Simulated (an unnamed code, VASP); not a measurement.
# GaN in VASP and in the unnamed code

```
CELL_PARAMETERS angstrom
3.21651 0.00000 0.00000
-1.60825 2.78558 0.00000
0.00000 0.00000 21.01013
ATOMIC_POSITIONS crystal
Ga 0.00000 0.00000 0.00000
Ga 0.33333 0.66667 0.12500
Ga 0.66667 0.33333 0.25000
Ga 0.00000 0.00000 0.37500
Ga 0.33333 0.66667 0.50000
Ga 0.00000 0.00000 0.62500
Ga 0.66667 0.33333 0.75000
Ga 0.33333 0.66667 0.87500
N 0.00000 0.00000 0.09375
N 0.33333 0.66667 0.21875
N 0.66667 0.33333 0.34375
N 0.00000 0.00000 0.46875
N 0.33333 0.66667 0.59375
N 0.00000 0.00000 0.71875
N 0.66667 0.33333 0.84375
N 0.33333 0.66667 0.96875
```

Alike in both runs: functional PBE; k mesh 8 × 8 × 2; occupations gaussian, width 0.03 eV; no spin polarisation.

The unnamed code relaxed the structure, and its values are those at the end. VASP's run is a single point on that final structure, the one shown.

|  | VASP | unnamed code |
| --- | --- | --- |
| version | VASP 6.6.1 | unnamed code |
| potentials or method | VASP PAW PBE potentials, release 64 (Ga_d, N) | scalar-relativistic, plane waves, PAW |
| plane-wave cutoff (eV) | 520 | 420 |
| valence electrons in the cell | 144 | 144 |

The unnamed code gave:

| Property | Result |
| --- | --- |
| gap on the k mesh at the Fermi level (eV) | 1.57 |
| least direct gap on the mesh (eV) | 1.57 |
| rms of the force components (eV/Å) | 0.016 |

Problem. What did VASP give for the same quantities?

Solution. gap on the k mesh at the Fermi level (eV): 1.58; least direct gap on the mesh (eV): 1.58; rms of the force components (eV/Å): 0.016.

With one functional, cell and mesh, what is left measures potentials, basis and numerics. The unnamed code's warnings: structure snapped to symmetry.

How long it took:

|  | VASP | unnamed code |
| --- | --- | --- |
| wall time | not given | 10 s |
| run on | 1 core | 2 threads |
| processor | virtual AMD Turin | AMD EPYC 7R13 (Zen 3) |
| GPUs | none | 1 NVIDIA H100 GPU |
| launch command | `mpirun -np 1 vasp_std > vasp.out` | not recorded |

Each run was timed once on a host shared with other jobs, which can slow it. The unnamed code's time covers its whole relaxation, of 2 steps. The unnamed code was a development build.
